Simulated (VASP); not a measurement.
Here is a VASP 6.6.1 calculation.

File POSCAR:

```
CoO
1.0
    3.0143960000      0.0000000000      0.0000000000
    1.5071980000      2.6105435131      0.0000000000
    1.5071980000      0.8701811710      2.4612440276
Co O
1 1
Direct
    0.0000000000      0.0000000000      0.0000000000
    0.5000000000      0.5000000000      0.5000000000
```

The input INCAR.step1:

```
SYSTEM = CoO
PREC     = Accurate       ! precision mode
ENCUT    = 660            ! plane-wave cutoff, eV
ISMEAR   = 1              ! smearing method
SIGMA    = 0.3            ! smearing width, eV
LREAL    = .False.        ! projectors in reciprocal space
LASPH    = .True.         ! aspherical terms in the spheres
NELM     = 200            ! most SCF steps
ISPIN    = 2              ! spin polarisation
MAGMOM   = 3.2 0          ! initial moments
LMAXMIX  = 4              ! l up to which the mixer works
NBANDS   = 18             ! bands
GGA      = PE             ! functional
ALGO     = Normal         ! electronic algorithm
EDIFF    = 1E-5           ! SCF threshold, eV
LWAVE    = .True.         ! write WAVECAR
LCHARG   = .False.        ! write CHGCAR
GGA_COMPAT= .False.
```

The input INCAR.step2:

```
SYSTEM = CoO
PREC     = Accurate       ! precision mode
ENCUT    = 660            ! plane-wave cutoff, eV
EDIFF    = 1E-6           ! SCF threshold, eV
ISMEAR   = 1              ! smearing method
SIGMA    = 0.3            ! smearing width, eV
LREAL    = .False.        ! projectors in reciprocal space
LASPH    = .True.         ! aspherical terms in the spheres
NELM     = 200            ! most SCF steps
ALGO     = Normal         ! electronic algorithm
ISIF     = 2              ! what is computed and relaxed
LWAVE    = .False.        ! write WAVECAR
LCHARG   = .False.        ! write CHGCAR
ISPIN    = 2              ! spin polarisation
MAGMOM   = 3.2 0          ! initial moments
LORBIT   = 11             ! projections on sites
LMAXMIX  = 4              ! l up to which the mixer works
METAGGA  = R2SCAN         ! meta-GGA
LMIXTAU  = .True.       
NBANDS   = 18             ! bands
ISTART   = 1            
GGA_COMPAT= .False.
```

Contents of KPOINTS:

```
Automatic mesh
0
Gamma
  5 5 5
  0 0 0
```

Potentials or basis: VASP PAW PBE potentials, release 64 (Co, O).

Command:

```console
$ cat potpaw_PBE.64/Co/POTCAR potpaw_PBE.64/O/POTCAR > POTCAR
$ cp INCAR.step1 INCAR
$ mpirun -np 1 vasp_std > vasp.out
$ cp INCAR.step2 INCAR
$ mpirun -np 1 vasp_std > vasp.out
```

Task: Estimate the pressure.

Result: -7.2 GPa.

Task: What does it give for the band gap on the k mesh?

Result: Zero (filled and empty bands overlap).

Caveat: the k points lie up to 0.51 Å⁻¹ apart, too coarse for converged energies and pressures of a metal; the PAW data sets were made with another functional, which shifts forces and pressure a little; a cell with one magnetic atom can't hold antiferromagnetic order, which such compounds often take; semilocal functionals often make such compounds metallic where correlation or magnetic order opens a gap, which also shifts bond lengths. With open d or f shells a metallic result of r2SCAN can be an artefact of self-interaction; +U or a hybrid may open a gap.

The r2SCAN single point behind this (2 atoms in its input) took 48 s of wall time on one MPI rank of Intel Xeon 8481C. The host was shared with other jobs, which can slow a run.
